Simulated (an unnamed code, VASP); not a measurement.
# CaO in VASP and in the unnamed code

INCAR

```
SYSTEM = CaO
ALGO = Normal
EDIFF = 1E-6
ENCUT = 520
GGA = PE
ISIF = 2
ISMEAR = -1
LASPH = .TRUE.
LCHARG = .FALSE.
LREAL = .FALSE.
LWAVE = .FALSE.
NBANDS = 15
NELM = 100
PREC = Accurate
SIGMA = 0.03
```

Contents of KPOINTS:

```
k-points
0
G
  9 9 9
  0 0 0
```

File POSCAR:

```
CaO
1.0
   -0.0489800000      2.4490000000      2.4490000000
    2.4490000000     -0.0489800000      2.4490000000
    2.4000200000      2.4000200000      0.0000000000
Ca O
1 1
Direct
    0.0000000000      0.0000000000      0.0000000000
    0.5000000000      0.5000000000      0.5000000000
```

Input for the unnamed code:

```yaml
crystal:
  lattice:
    - [-0.04898, 2.449, 2.449]
    - [2.449, -0.04898, 2.449]
    - [2.40002, 2.40002, 0.0]
  atoms:
    - { symbol: Ca, position: [0.0, 0.0, 0.0] }
    - { symbol: O, position: [0.5, 0.5, 0.5] }
kpoints:
  mp_grid: { grid: [9, 9, 9] }
scf:
  occupations: { method: fermi_dirac, width: 0.03 }
hamiltonian:
  xc: pbe
  pseudopotentials: { kind: all_electron, lapw: { basis_error: 0.00025 } }
output:
  forces: true
  stress: true
  eigenvalues: true
```

Change from the starting cell: xy shear strain of -4 %.

Alike in both runs: task single point; functional PBE; k mesh 9 × 9 × 9; occupations fermi-dirac, width 0.03 eV; no spin polarisation.

```csv
,VASP,unnamed code
version,VASP 6.6.1,unnamed code
potentials or method,"VASP PAW PBE potentials, release 64 (Ca_sv, O), cutoff 520 eV","all-electron LAPW, scalar-relativistic"
```

```tsv
	VASP	unnamed code	unnamed code less VASP
gap on the k mesh at the Fermi level (eV)	3.62	3.63	+0.014
pressure (GPa)	-3.6	-4.0	-0.43
traceless stress, the component that is largest in VASP (GPa)	2.97	2.98	+0.015
```

The unnamed code ran all-electron here, and VASP with PAW potentials.

Time and hardware:

|  | VASP | unnamed code |
| --- | --- | --- |
| wall time | not given | 20 s |
| run on | 1 core | 1 thread |
| processor | Intel Xeon Platinum 8259CL (Skylake/Cascade Lake) | Arm Neoverse V1 |
| launch command | `mpirun -np 1 vasp_std > vasp.out` | `dft run input.yaml --threads 1 --pin off --max-ram 2048MiB --backend cpu --events-out ev --progress --plain --runs-dir out` |

Each time is that of a single run on a host shared with other jobs, which can slow it. A time includes anything else that the run computed. The unnamed code was a development build.
